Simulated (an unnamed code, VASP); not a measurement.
# Two plane-wave programs on C

File POSCAR:

```
C
1.0
    3.2687907455     -0.0174566242      0.1698754210
    0.0174566242     -3.7900542886      0.0534683972
   -0.1698754210      0.0534683972     -3.5721503001
C
8
Direct
    0.5092357275     -0.0028733122     -0.0004373514
   -0.0123306929      0.4978099604      0.0144049862
    0.0162869936      0.0154932811      0.4905964776
    0.4912046851      0.4912321943      0.5046975872
    0.7456885213      0.7496309040      0.7504547397
    0.2345555055      0.2427643376      0.7633616872
    0.2599144748      0.7611429798      0.2466479956
    0.7554447851      0.2447996550      0.2302738779
```

The input INCAR.step1:

```
SYSTEM = C
PREC = Accurate
ENCUT = 660
ISMEAR = 0
SIGMA = 0.05
LREAL = .FALSE.
LASPH = .TRUE.
NELM = 120
NBANDS = 26
GGA = PE
ALGO = Normal
EDIFF = 1E-5
LWAVE = .TRUE.
LCHARG = .FALSE.
GGA_COMPAT = .FALSE.
```

File INCAR.step2:

```
SYSTEM = C
PREC = Accurate
ENCUT = 660
EDIFF = 1E-6
ISMEAR = 0
SIGMA = 0.05
LREAL = .FALSE.
LASPH = .TRUE.
NELM = 120
ALGO = Normal
ISIF = 2
LWAVE = .FALSE.
LCHARG = .FALSE.
METAGGA = R2SCAN
LMIXTAU = .TRUE.
NBANDS = 26
ISTART = 1
GGA_COMPAT = .FALSE.
```

KPOINTS

```
Automatic mesh
0
G
  6 6 6
  0 0 0
```

Input for the unnamed code:

```yaml
crystal:
  lattice:
    - [3.2687907455, -0.0174566242, 0.169875421]
    - [0.0174566242, -3.7900542886, 0.0534683972]
    - [-0.169875421, 0.0534683972, -3.5721503001]
  atoms:
    - { symbol: C, position: [0.5092357275, -0.0028733122, -0.0004373514] }
    - { symbol: C, position: [-0.0123306929, 0.4978099604, 0.0144049862] }
    - { symbol: C, position: [0.0162869936, 0.0154932811, 0.4905964776] }
    - { symbol: C, position: [0.4912046851, 0.4912321943, 0.5046975872] }
    - { symbol: C, position: [0.7456885213, 0.749630904, 0.7504547397] }
    - { symbol: C, position: [0.2345555055, 0.2427643376, 0.7633616872] }
    - { symbol: C, position: [0.2599144748, 0.7611429798, 0.2466479956] }
    - { symbol: C, position: [0.7554447851, 0.244799655, 0.2302738779] }
basis:
  ecutwfc: 500
kpoints:
  mp_grid: { grid: [6, 6, 6] }
hamiltonian:
  xc: r2scan
scf:
  occupations: { method: gaussian, width: 0.05 }
output:
  forces: true
  stress: true
  eigenvalues: true
```

Change from the starting cell: all atoms moved at random (sigma 0.03 Å a component), cell strained at random (sigma 0.05).

Alike in both runs: task single point; functional r2SCAN; k mesh 6 × 6 × 6; occupations gaussian, width 0.05 eV; no spin polarisation.

```csv
,VASP,unnamed code
version,VASP 6.6.1,unnamed code
potentials or method,"VASP PAW PBE potentials, release 64 (C)","scalar-relativistic, plane waves, PAW"
plane-wave cutoff (eV),660,500
valence electrons in the cell,32,32
```

```tsv
	VASP	unnamed code	unnamed code less VASP
gap on the k mesh at the Fermi level (eV)	1.08	1.10	+0.023
least direct gap on the mesh (eV)	1.22	1.24	+0.021
pressure (GPa)	19.1	18.8	-0.27
traceless stress, the component that is largest in VASP (GPa)	-75.30	-75.40	-0.098
rms of the force components (eV/Å)	1.714	1.708	-0.0057
```

VASP's potentials were made for PBE, not for r2SCAN. Atom by atom the forces differ by 0.021 eV/Å (rms over components).

Run times:

- unnamed code: 12 s of wall time on 1 thread of an Intel Xeon 6975P-C (Granite Rapids), started by `dft run input.yaml --threads 1 --pin off --max-ram 2560MiB --backend cpu --events-out ev --progress --plain --runs-dir out`.

Each run was timed once on a host shared with other jobs, which can slow it. A time includes anything else that the run computed. The unnamed code was a development build.
